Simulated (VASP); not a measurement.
# ZrO2 (Fm-3m) in VASP: relaxation of cell and atoms with PBE

Aim: the relaxation of cell and atoms of ZrO2 with PBE.

Program: VASP 6.6.1. These are calculated values, not measurements. Logs are shortened: lines on timing, memory, paths and dates and some standing lists are left out, and cuts for length are marked.

## 1. The cell of the first run

The structure is cubic, space group Fm-3m (No. 225). The conventional cell has a = 5.116 Å, b = 5.116 Å, c = 5.116 Å, α = 90.00°, β = 90.00°, γ = 90.00°. Within 2.9 Å of Zr (site symmetry m-3m) lie 8 O at 2.22 Å. O (site symmetry -43m) has 4 Zr at 2.22 Å and 6 O at 2.56 Å within 2.9 Å.

## 2. Relaxation of cell and atoms, PBE

Contents of INCAR:

```
  ALGO = Normal
  EDIFF = 1E-7
  EDIFFG = -0.015
  ENCUT = 600
  GGA = PE
  GGA_COMPAT = F
  IBRION = 2
  ISIF = 3
  ISMEAR = 0
  LASPH = T
  LCHARG = F
  LREAL = F
  LWAVE = F
  NELM = 120
  NELMIN = 4
  NSW = 80
  PREC = Accurate
  SIGMA = 0.1
```

Contents of KPOINTS:

```
k-points
0
Gamma
  6 6 6
```

Contents of POSCAR:

```
ZrO2
1.0
    5.1158283592      0.0000000000      0.0000000000
    0.0000000000     -5.1158283592      0.0000000000
    0.0000000000      0.0000000000     -5.1158283592
Zr O
4 8
Direct
    0.0000000000      1.0000000000      1.0000000000
    0.5000000000      0.5000000000      1.0000000000
    0.5000000000      1.0000000000      0.5000000000
    0.0000000000      0.5000000000      0.5000000000
    0.2500000000      0.2500000000      0.2500000000
    0.7500000000      0.7500000000      0.2500000000
    0.7500000000      0.2500000000      0.7500000000
    0.2500000000      0.7500000000      0.7500000000
    0.7500000000      0.7500000000      0.7500000000
    0.2500000000      0.2500000000      0.7500000000
    0.2500000000      0.7500000000      0.2500000000
    0.7500000000      0.2500000000      0.2500000000
```

Potentials or basis: VASP PAW PBE potentials, release 64 (Zr_sv, O).

Launch:

```
$ cat potpaw_PBE.64/Zr_sv/POTCAR potpaw_PBE.64/O/POTCAR > POTCAR
$ mpirun -np 1 vasp_std > vasp.out
```

OUTCAR:

```text
EDIFF = 1E-7
   EDIFFG = -0.015
   ENCUT = 600
   GGA = PE
   IBRION = 2
   ISIF = 3
   ISMEAR = 0
   LASPH = T
   LREAL = F
   NELM = 120
   NELMIN = 4
   NSW = 80
   PREC = Accurate

 ion  position               nearest neighbor table
   1  0.000  0.000  0.000-   5 2.22   6 2.22   7 2.22   8 2.22   9 2.22  10 2.22  11 2.22  12 2.22
                             4 3.62   2 3.62   3 3.62   3 3.62   4 3.62   2 3.62   4 3.62   4 3.62
   2  0.500  0.500  0.000-   5 2.22   6 2.22   7 2.22   8 2.22   9 2.22  10 2.22  11 2.22  12 2.22
                             4 3.62   1 3.62   3 3.62   3 3.62   4 3.62   1 3.62   3 3.62   3 3.62
   3  0.500  0.000  0.500-   5 2.22   6 2.22   7 2.22   8 2.22   9 2.22  10 2.22  11 2.22  12 2.22
                             4 3.62   1 3.62   2 3.62   1 3.62   2 3.62   2 3.62   4 3.62   2 3.62
   4  0.000  0.500  0.500-   5 2.22   6 2.22   7 2.22   8 2.22   9 2.22  10 2.22  11 2.22  12 2.22
                             3 3.62   1 3.62   2 3.62   1 3.62   2 3.62   1 3.62   3 3.62   1 3.62
   5  0.250  0.250  0.250-   1 2.22   2 2.22   3 2.22   4 2.22
   6  0.750  0.750  0.250-   1 2.22   2 2.22   3 2.22   4 2.22
   7  0.750  0.250  0.750-   1 2.22   2 2.22   3 2.22   4 2.22
   8  0.250  0.750  0.750-   1 2.22   2 2.22   3 2.22   4 2.22
   9  0.750  0.750  0.750-   1 2.22   2 2.22   3 2.22   4 2.22
  10  0.250  0.250  0.750-   1 2.22   2 2.22   3 2.22   4 2.22
  11  0.250  0.750  0.250-   1 2.22   2 2.22   3 2.22   4 2.22
  12  0.750  0.250  0.250-   1 2.22   2 2.22   3 2.22   4 2.22

  LATTYP: Found a simple cubic cell.
 ALAT       =     5.1158283592

  Lattice vectors:

 A1 = (   5.1158283592,   0.0000000000,   0.0000000000)
 A2 = (   0.0000000000,  -5.1158283592,   0.0000000000)
 A3 = (   0.0000000000,   0.0000000000,  -5.1158283592)

Analysis of symmetry for initial positions (statically):
=====================================================================
 Subroutine PRICEL returns following result:

  LATTYP: Found a face centered cubic cell.
 ALAT       =     5.1158283592

  Lattice vectors:

 A1 = (   2.5579141796,   2.5579141796,   0.0000000000)
 A2 = (   2.5579141796,   0.0000000000,  -2.5579141796)
 A3 = (   0.0000000000,   2.5579141796,  -2.5579141796)

   4 primitive cells build up your supercell.

 Routine SETGRP: Setting up the symmetry group for a
 simple cubic supercell.

 Subroutine GETGRP returns: Found 48 space group operations
 (whereof 48 operations were pure point group operations)
 out of a pool of 48 trial point group operations.

The static configuration has the point symmetry O_h .

Analysis of symmetry for dynamics (positions and initial velocities):
=====================================================================
 Subroutine PRICEL returns following result:

  LATTYP: Found a face centered cubic cell.
 ALAT       =     5.1158283592

  Lattice vectors:

 A1 = (   2.5579141796,   2.5579141796,   0.0000000000)
 A2 = (   2.5579141796,   0.0000000000,  -2.5579141796)
 A3 = (   0.0000000000,   2.5579141796,  -2.5579141796)

   4 primitive cells build up your supercell.

 Routine SETGRP: Setting up the symmetry group for a
 simple cubic supercell.

 Subroutine GETGRP returns: Found 48 space group operations
 (whereof 48 operations were pure point group operations)
 out of a pool of 48 trial point group operations.

The dynamic configuration has the point symmetry O_h .

 Subroutine INISYM returns: Found 48 space group operations
 (whereof 48 operations are pure point group operations),
 and found     4 'primitive' translations

----------------------------------------------------------------------------------------

                                     Primitive cell

  volume of cell :      33.4725

  direct lattice vectors                    reciprocal lattice vectors
     2.557914180  2.557914180  0.000000000     0.195471765  0.195471765  0.195471765
     2.557914180  0.000000000 -2.557914180     0.195471765 -0.195471765 -0.195471765
     0.000000000  2.557914180 -2.557914180    -0.195471765  0.195471765 -0.195471765

  length of vectors
     3.617436924  3.617436924  3.617436924     0.338567029  0.338567029  0.338567029

  position of ions in fractional coordinates (direct lattice)
     0.000000000  0.000000000  0.000000000
     0.750000000  0.750000000  0.750000000
     0.250000000  0.250000000  0.250000000

  ion indices of the primitive-cell ions
   primitive index   ion index
                 1           1
                 2           5
                 3           9

----------------------------------------------------------------------------------------

 KPOINTS: k-points

Automatic generation of k-mesh.
 Grid dimensions read from file:
 generate k-points for:    6    6    6

 Generating k-lattice:

  Cartesian coordinates                     Fractional coordinates (reciprocal lattice)
     0.032578628  0.000000000  0.000000000     0.166666667  0.000000000  0.000000000
     0.000000000 -0.032578628  0.000000000     0.000000000  0.166666667  0.000000000
     0.000000000  0.000000000 -0.032578628     0.000000000  0.000000000  0.166666667

  Length of vectors
     0.032578628  0.032578628  0.032578628

  Shift w.r.t. Gamma in fractional coordinates (k-lattice)
     0.000000000  0.000000000  0.000000000

 Subroutine IBZKPT returns following result:
 ===========================================

 Found     20 irreducible k-points:

 Following reciprocal coordinates:
            Coordinates               Weight
  0.000000  0.000000  0.000000      1.000000
  0.166667  0.000000  0.000000      6.000000
  0.333333  0.000000  0.000000      6.000000
  0.500000  0.000000  0.000000      3.000000
  0.166667  0.166667  0.000000     12.000000
  0.333333  0.166667  0.000000     24.000000
[... 12 lines left out ...]
  0.500000  0.500000  0.333333      6.000000
  0.500000  0.500000  0.500000      1.000000
   k-points           NKPTS =     20   k-points in BZ     NKDIM =     20   number of bands    NBANDS=     57
   number of dos      NEDOS =    301   number of ions     NIONS =     12
   total plane-waves  NPLWV =  74088
   dimension x,y,z NGX =    42 NGY =   42 NGZ =   42
   dimension x,y,z NGXF=    84 NGYF=   84 NGZF=   84
   ions per type =               4   8
   NGX,Y,Z   is equivalent  to a cutoff of  13.65, 13.65, 13.65 a.u.
   NGXF,Y,Z  is equivalent  to a cutoff of  27.30, 27.30, 27.30 a.u.
 SYSTEM =  unknown system
   PREC   = accura    normal or accurate (medium, high low for compatibility)
   ISTART =      0    job   : 0-new  1-cont  2-samecut
   ICHARG =      2    charge: 1-file 2-atom 10-const
   ISPIN  =      1    spin polarized calculation?
   LNONCOLLINEAR =      F non collinear calculations
   LSORBIT =      F    spin-orbit coupling
   LASPH  =      T    aspherical Exc in radial PAW
   ENCUT  =  600.0 eV  44.10 Ry    6.64 a.u.  10.22 10.22 10.22*2*pi/ulx,y,z
   NELM   =    120;   NELMIN=  4; NELMDL= -5     # of ELM steps
   EDIFF  = 0.1E-06   stopping-criterion for ELM
   LREAL  =      F    real-space projection
   EDIFFG = -.1E-01   stopping-criterion for IOM
   NSW    =     80    number of steps for IOM
   IBRION =      2    ionic relax: 0-MD 1-quasi-New 2-CG
   NFREE  =      1    steps in history (QN), initial steepest desc. (CG)
   ISIF   =      3    stress and relaxation
   ISYM   =      2    0-nonsym 1-usesym 2-fastsym
   POTIM  = 0.5000    time-step for ionic-motion
   TEBEG  =    0.0;   TEEND  =   0.0 temperature during run
   PSTRESS=    0.0 pullay stress
   NELECT =      96.0000    total number of electrons
   NUPDOWN=      -1.0000    fix difference up-down
   EMIN   =  10.00;   EMAX   =-10.00  energy-range for DOS
   EFERMI =   0.00;   METHOD = LEGACY
   ISMEAR =     0;   SIGMA  =   0.10  broadening in eV -4-tet -1-fermi 0-gaus
   EFERMI_NEDOS =   21; number of points for ismear=-14 and -15
   IALGO  =     38    algorithm
   IMIX   =      4    mixing-type and parameters
     AMIX     =   0.40;   BMIX     =  1.00
     AMIX_MAG =   1.60;   BMIX_MAG =  1.00
  volume/ion in A,a.u.               =      11.16        75.29
  Fermi-wavevector in a.u.,A,eV,Ry     =   1.465264  2.768948 29.211698  2.146999
  Thomas-Fermi vector in A             =   2.581142
   LORBIT       =      0    0 simple, 1 ext, 2 COOP (PROOUT), +10 PAW based schemes
   GGA     = PE    functional components
   LHFCALC =     F    Hartree Fock is set to
   AEXX    =    0.0000 exact exchange contribution
   IVDW    =     0    specifies the selected vdW correction
   LEPSILON=     F    determine dielectric tensor
   LRPA    =     F    only Hartree local field effects (RPA)
 conjugate gradient relaxation of ions
 non-spin polarized calculation
 Gauss-broadening in eV      SIGMA  =   0.10
  energy-cutoff  :      600.00
  volume of cell :      133.89
 maximum number of plane-waves:      4492
 NGX is ok and might be reduce to    42
   NGX = 21   NGY = 21   NGZ = 21

 number of electron      95.9999937 magnetization

 Free energy of the ion-electron system (eV)
  ---------------------------------------------------
  ext. energy  EPLUGINS =         0.00000000
  ---------------------------------------------------
  free energy    TOTEN  =      -114.29389244 eV

  energy without entropy =     -114.29389244  energy(sigma->0) =     -114.29389244

 E-fermi :   7.5698     XC(G=0): -11.7010

 val. band max:        7.0506991516   @ k =   0.0000   0.0000   0.0000
 cond. band min:      10.3627417268   @ k =   0.0000   0.0000   0.0000
 fundamental gap:      3.3120425752
 Fermi energy:         7.5697813458

 k-point     1 :       0.0000    0.0000    0.0000
  band No.  band energies     occupation
      1     -41.1089      2.00000
      2     -41.0516      2.00000
      3     -41.0516      2.00000
      4     -41.0516      2.00000
      5     -19.6151      2.00000
      6     -19.6151      2.00000
[... 1189 lines left out ...]
     56      10.9859      0.00000
     57      12.9989      0.00000

------------------------ aborting loop because EDIFF is reached ----------------------------------------

  FORCE on cell =-STRESS in cart. coord.  units (eV):
  Direction    XX          YY          ZZ          XY          YZ          ZX
  --------------------------------------------------------------------------------------
  -------------------------------------------------------------------------------------
  Total        0.0634623      0.0634623      0.0634623      0.0000000     -0.0000000      0.0000000
  in kB        0.7594140      0.7594140      0.7594140      0.0000000     -0.0000000      0.0000000
  external PRESSURE =       0.7594140 kB  Pullay stress =       0.0000000 kB

 VOLUME and BASIS-vectors are now :
 -----------------------------------------------------------------------------
  energy-cutoff  :      600.00
  volume of cell :      133.89
      direct lattice vectors                 reciprocal lattice vectors
     5.115828359  0.000000000  0.000000000     0.195471765  0.000000000  0.000000000
     0.000000000 -5.115828359  0.000000000     0.000000000 -0.195471765  0.000000000
     0.000000000  0.000000000 -5.115828359     0.000000000  0.000000000 -0.195471765

 POSITION                                       TOTAL-FORCE (eV/Angst)
 -----------------------------------------------------------------------------------
      0.00000      0.00000      0.00000        -0.000000     -0.000000      0.000000
      2.55791     -2.55791      0.00000        -0.000000     -0.000000      0.000000
      2.55791      0.00000     -2.55791         0.000000     -0.000000      0.000000
      0.00000     -2.55791     -2.55791        -0.000000     -0.000000      0.000000
      1.27896     -1.27896     -1.27896         0.000000      0.000000      0.000000
      3.83687     -3.83687     -1.27896        -0.000000     -0.000000     -0.000000
      3.83687     -1.27896     -3.83687        -0.000000      0.000000     -0.000000
      1.27896     -3.83687     -3.83687         0.000000     -0.000000      0.000000
      3.83687     -3.83687     -3.83687         0.000000     -0.000000     -0.000000
      1.27896     -1.27896     -3.83687        -0.000000     -0.000000     -0.000000
      1.27896     -3.83687     -1.27896         0.000000     -0.000000      0.000000
      3.83687     -1.27896     -1.27896        -0.000000      0.000000      0.000000
 -----------------------------------------------------------------------------------
    total drift:                                0.000000     -0.000000     -0.000000

  FREE ENERGIE OF THE ION-ELECTRON SYSTEM (eV)
  ---------------------------------------------------
  free  energy   TOTEN  =      -114.2938924449 eV

  energy  without entropy=     -114.2938924449  energy(sigma->0) =     -114.29389244

 reached required accuracy - stopping structural energy minimisation
```

It took 3.7 min on 1 thread of Intel Xeon Platinum 8375C at 2.90GHz (Ice Lake), shared host; peak memory 0.33 GiB.

What came out:

* Free energy: -114.2939 eV
* Pressure after relaxing: 0.1 GPa
* Band gap on the k mesh: 3.31 eV

Final structure:
```xyz
12
Lattice="5.1158 0.0000 0.0000 0.0000 -5.1158 0.0000 0.0000 0.0000 -5.1158" Properties=species:S:1:pos:R:3 pbc="T T T"
Zr    0.0000    0.0000    0.0000
Zr    2.5579   -2.5579    0.0000
Zr    2.5579    0.0000   -2.5579
Zr    0.0000   -2.5579   -2.5579
O     1.2790   -1.2790   -1.2790
O     3.8369   -3.8369   -1.2790
O     3.8369   -1.2790   -3.8369
O     1.2790   -3.8369   -3.8369
O     3.8369   -3.8369   -3.8369
O     1.2790   -1.2790   -3.8369
O     1.2790   -3.8369   -1.2790
O     3.8369   -1.2790   -1.2790
```

Caveat: the relaxation stopped at its first step, so nothing moved. A k mesh can miss the band edges.
